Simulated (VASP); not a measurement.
Set up this calculation in VASP 6.6.1, as the native input.

- Task: relaxation of cell and atoms
- Functional: PBE
- Potentials or basis: VASP PAW PBE potentials, release 64 (Co, Al)
- Cutoff: 600 eV
- k mesh: 14 × 14 × 14
- Occupations: fermi-dirac, width 0.08 eV
- Spin: no spin polarisation
- Dipole correction: no
- Further INCAR settings: ALGO = Normal; EDIFF = 1e-06; IBRION = 2; EDIFFG = -0.005; NSW = 60; ISIF = 3

The structure of AlCo (rocksalt type) lies in POSCAR:

```
AlCo
1.0
    0.0000000000      2.4137972614      2.4137972614
    2.4137972614      0.0000000000      2.4137972614
    2.4137972614      2.4137972614      0.0000000000
Co Al
1 1
Direct
    0.0000000000      0.0000000000      0.0000000000
    0.5000000000      0.5000000000      0.5000000000
```

The input as run:

INCAR

```
ALGO     = Normal         # electronic algorithm
EDIFF    = 1E-6           # SCF threshold, eV
EDIFFG   = -0.005         # ionic threshold
ENCUT    = 600            # plane-wave cutoff, eV
GGA      = PE             # functional
IBRION   = 2              # ionic algorithm
ISIF     = 3              # what is computed and relaxed
ISMEAR   = -1             # smearing method
LASPH    = T              # aspherical terms in the spheres
LCHARG   = F              # write CHGCAR
LREAL    = F              # projectors in reciprocal space
LWAVE    = F              # write WAVECAR
NELM     = 100            # most SCF steps
NSW      = 60             # ionic steps
PREC     = Accurate       # precision mode
SIGMA    = 0.08           # smearing width, eV
```

KPOINTS

```
k-points
0
Gamma
  14 14 14
```

Potentials or basis: VASP PAW PBE potentials, release 64 (Co, Al).

Command:

```console
$ cat potpaw_PBE.64/Co/POTCAR potpaw_PBE.64/Al/POTCAR > POTCAR
$ mpirun -np 1 vasp_std > vasp.out
```

It gave:

- Relaxed volume: 13.73 Å³/atom
- Relaxed cell: a = 3.387 Å, b = 3.387 Å, c = 3.387 Å, α = 60.00°, β = 60.00°, γ = 60.00°
- Space group after relaxing (to 0.1 Å): Fm-3m (No. 225)
- Energy gained by relaxing: 2.9 meV/atom
- Ionic steps: 3
- Pressure after relaxing: 0.0 GPa
- Band gap on the k mesh: zero (bands 6 and 7 overlap by 0.19 eV)

Caveat: the run has no spin polarisation.

Run time: 65 s on 1 thread of AMD EPYC 9R14 (Zen 4) (shared host), peak memory 0.16 GiB.
